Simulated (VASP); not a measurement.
Set up this calculation in VASP 6.6.1, as the native input.

- Task: single point
- Functional: PBE
- Potentials or basis: VASP PAW PBE potentials, release 64 (Mg, Hf_pv)
- Cutoff: 520 eV
- k mesh: 6 × 6 × 6
- Occupations: gaussian, width 0.1 eV
- Spin: no spin polarisation
- Dipole correction: no
- Further INCAR settings: ALGO = Fast; EDIFF = 1e-06; NBANDS = 14

The structure of HfMg2 lies in POSCAR:

```
HfMg2
1.0
    0.0000000000      3.0306350646      3.0306350646
    3.0306350646      0.0000000000      3.0306350646
    3.0306350646      3.0306350646      0.0000000000
Mg Hf
2 1
Direct
    0.2500000000      0.2500000000      0.2500000000
    0.7500000000      0.7500000000      0.7500000000
    0.0000000000      0.0000000000      0.0000000000
```

One way to write it, as run:

INCAR

```
SYSTEM = HfMg2
PREC = Accurate
ENCUT = 520
EDIFF = 1E-6
ISMEAR = 0
SIGMA = 0.1
LREAL = .False.
LASPH = .True.
NELM = 60
ALGO = Fast
ISIF = 2
LWAVE = .False.
LCHARG = .False.
GGA = PE
NBANDS = 14
```

KPOINTS

```
Automatic mesh
0
Gamma
  6 6 6
  0 0 0
```

Potentials or basis: VASP PAW PBE potentials, release 64 (Mg, Hf_pv).

Command:

```sh
$ cat potpaw_PBE.64/Mg/POTCAR potpaw_PBE.64/Hf_pv/POTCAR > POTCAR
$ mpirun -np 1 vasp_std > vasp.out
```

It gave:

```yaml
Pressure: 31.6 GPa
Band_gap_on_the_k_mesh: zero (bands 7 and 8 overlap by 0.45 eV)
```

Caveat: the cell stands under pressure; spin-orbit coupling is left out, which moves the levels of the heavy elements.

Wall time 16 s on 1 thread of Intel(R) Xeon(R) Platinum 8259CL CPU @ 2.50GHz (Skylake/Cascade Lake), on a shared host, peak memory 0.17 GiB.
